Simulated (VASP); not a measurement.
Write the native input for VASP 6.6.1 that does the following.

| Property | Result |
| --- | --- |
| Task | single point |
| Functional | PBE |
| Potentials or basis | VASP PAW PBE potentials, release 64 (W_sv, N) |
| Cutoff | 600 eV |
| k mesh | 12 × 12 × 2 |
| Occupations | gaussian, width 0.1 eV |
| Spin | no spin polarisation |
| Dipole correction | no |
| Further INCAR settings | ALGO = Normal; EDIFF = 1e-06; NBANDS = 60 |

The structure of W2N lies in POSCAR:

```
W2N
1.0
    2.8327423469      0.0000000000      0.0000000000
   -1.4163711734      2.4532268348      0.0000000000
    0.0000000000      0.0000000000     17.5896328321
W N
6 3
Direct
    0.0000000000      0.0000000000      0.0758675263
    0.0000000000      0.0000000000      0.9241324737
    0.3333333333      0.6666666667      0.2622945114
    0.6666666667      0.3333333333      0.7377054886
    0.3333333333      0.6666666667      0.4174160771
    0.6666666667      0.3333333333      0.5825839229
    0.0000000000      0.0000000000      0.5000000000
    0.3333333333      0.6666666667      0.1503914903
    0.6666666667      0.3333333333      0.8496085097
```

One way to write it, as run:

INCAR

```
SYSTEM = W2N
PREC = Accurate
ENCUT = 600
EDIFF = 1E-6
ISMEAR = 0
SIGMA = 0.1
LREAL = .False.
LASPH = .True.
NELM = 120
ALGO = Normal
ISIF = 2
LWAVE = .False.
LCHARG = .False.
GGA = PE
NBANDS = 60
GGA_COMPAT = .False.
```

KPOINTS

```
Automatic mesh
0
Gamma
  12 12 2
  0 0 0
```

Potentials or basis: VASP PAW PBE potentials, release 64 (W_sv, N).

Run with:

```sh
$ cat potpaw_PBE.64/W_sv/POTCAR potpaw_PBE.64/N/POTCAR > POTCAR
$ mpirun -np 1 vasp_std > vasp.out
```

It gave:

```yaml
Pressure: 0.9 GPa
Largest_force: 0.079 eV/Å
Band_gap_on_the_k_mesh: zero (an odd number of electrons rules out a gap without spin polarisation)
```

Caveat: spin-orbit coupling is left out, which moves the levels of the heavy elements.

Run time: 8.5 min on 1 thread of Oxide Virtual Turin-like Processor, with other jobs on the host, peak memory 0.39 GiB.
